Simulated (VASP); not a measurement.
**CdGa: relaxation of cell and atoms with PBE**

CdGa:

```
Cd Ga
1.0
     0.00000    3.54471    3.54471
     3.54471    0.00000    3.54471
     3.54471    3.54471    0.00000
Cd Ga
2 2
Direct
  0.50000 0.50000 0.50000
  0.75000 0.75000 0.75000
  0.00000 0.00000 0.00000
  0.25000 0.25000 0.25000
```

```yaml
Program: VASP 6.6.1
Task: relaxation of cell and atoms
Functional: PBE
Potentials_or_basis: VASP PAW PBE potentials, release 64 (Cd, Ga_d)
Cutoff: 600 eV
k_mesh: 12 × 12 × 12
Occupations: gaussian, width 0.1 eV
Spin: no spin polarisation
Dipole_correction: no
Further_INCAR_settings: ALGO = Fast; EDIFF = 1e-06; IBRION = 2; EDIFFG = -0.01; NSW = 100; ISIF = 3
```

```json
{
 "Relaxed volume": "21.68 Å³/atom",
 "Relaxed cell": "a = 4.968 Å, b = 4.968 Å, c = 4.968 Å, α = 60.00°, β = 60.00°, γ = 60.00°",
 "Space group after relaxing (to 0.1 Å)": "Fd-3m (No. 227)",
 "Energy gained by relaxing": "2.3 meV/atom",
 "Ionic steps": "3",
 "Pressure after relaxing": "0.0 GPa",
 "Band gap on the k mesh": "zero (bands 25 and 26 overlap by 3.59 eV)"
}
```

Step by step:
| step | energy change (eV) | largest force (eV/Å) | pressure (GPa) | volume (Å³) |
| --- | --- | --- | --- | --- |
| 1 | 0.0000 | 0.0000 | -1.16 | 89.08 |
| 2 | -0.0088 | 0.0000 | -0.17 | 87.02 |
| 3 | -0.0090 | 0.0000 | 0.03 | 86.71 |

Final structure:
```
CELL_PARAMETERS angstrom
0.00000 3.51299 3.51299
3.51299 0.00000 3.51299
3.51299 3.51299 0.00000
ATOMIC_POSITIONS crystal
Cd 0.50000 0.50000 0.50000
Cd 0.75000 0.75000 0.75000
Ga 0.00000 0.00000 0.00000
Ga 0.25000 0.25000 0.25000
```

Levels at points of the mesh, in eV from the Fermi level:
| k point | band 23 | band 24 | band 25 | band 26 | band 27 | band 28 |
| --- | --- | --- | --- | --- | --- | --- |
| (0.00, 0.00, 0.00) | -0.71 | 0.72 | 0.72 | 0.72 | 1.17 | 1.17 |
| (0.50, 0.00, 0.00) | -2.32 | -0.16 | -0.16 | 0.44 | 0.45 | 0.45 |
| (0.50, 0.50, 0.00) | -2.68 | -2.68 | -2.51 | -2.51 | 5.76 | 5.76 |

It took 5.5 min on 1 thread of Intel(R) Xeon(R) 6975P-C (Granite Rapids) (shared host), peak memory 0.39 GiB.
